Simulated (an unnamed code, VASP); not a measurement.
One calculation of SiO2, two programs

```
Si O
1.0
     4.97090    0.00000    0.00000
     0.00000    4.97090    0.00000
     0.00000    0.00000    6.92780
Si O
4 8
Direct
  0.30547 0.30547 0.00000
  0.19453 0.80547 0.25000
  0.69453 0.69453 0.50000
  0.80547 0.19453 0.75000
  0.23646 0.11679 0.18522
  0.38321 0.73646 0.43522
  0.76354 0.88321 0.68522
  0.61679 0.26354 0.93522
  0.73646 0.38321 0.56478
  0.88321 0.76354 0.31478
  0.26354 0.61679 0.06478
  0.11679 0.23646 0.81478
```

Alike in both runs: functional PBE; k mesh 5 × 5 × 4; occupations fermi-dirac, width 0.02 eV; no spin polarisation.

The unnamed code relaxed the structure, and its values are those at the end. VASP's run is a single point on that final structure, the one shown.

|  | VASP | unnamed code |
| --- | --- | --- |
| version | VASP 6.6.1 | unnamed code |
| potentials or method | VASP PAW PBE potentials, release 64 (Si, O) | plane-wave PAW, scalar-relativistic |
| plane-wave cutoff (eV) | 520 | 420 |
| valence electrons in the cell | 64 | 64 |

VASP gave:

```
gap on the k mesh at the Fermi level (eV) : 5.62
pressure (GPa)                            : 1.4
rms of the force components (eV/Å)        : 0.009
```

Estimate the unnamed code's values.

gap on the k mesh at the Fermi level (eV): 5.62; pressure (GPa): 1.2; rms of the force components (eV/Å): 0.010.

The unnamed code's warnings: stress scf threshold loose.

Cost of the runs:

- unnamed code: 44 s of wall time on 1 thread of an Arm Neoverse V2, started by `dft run input.yaml --threads 1 --pin off --max-ram 2560MiB --backend cpu --events-out ev --progress --plain --runs-dir out`.

Each time is that of a single run on a shared host, so it is rough. The unnamed code's time covers its whole relaxation, of 5 steps. The unnamed code was a development build. These times show the scale of the cost.
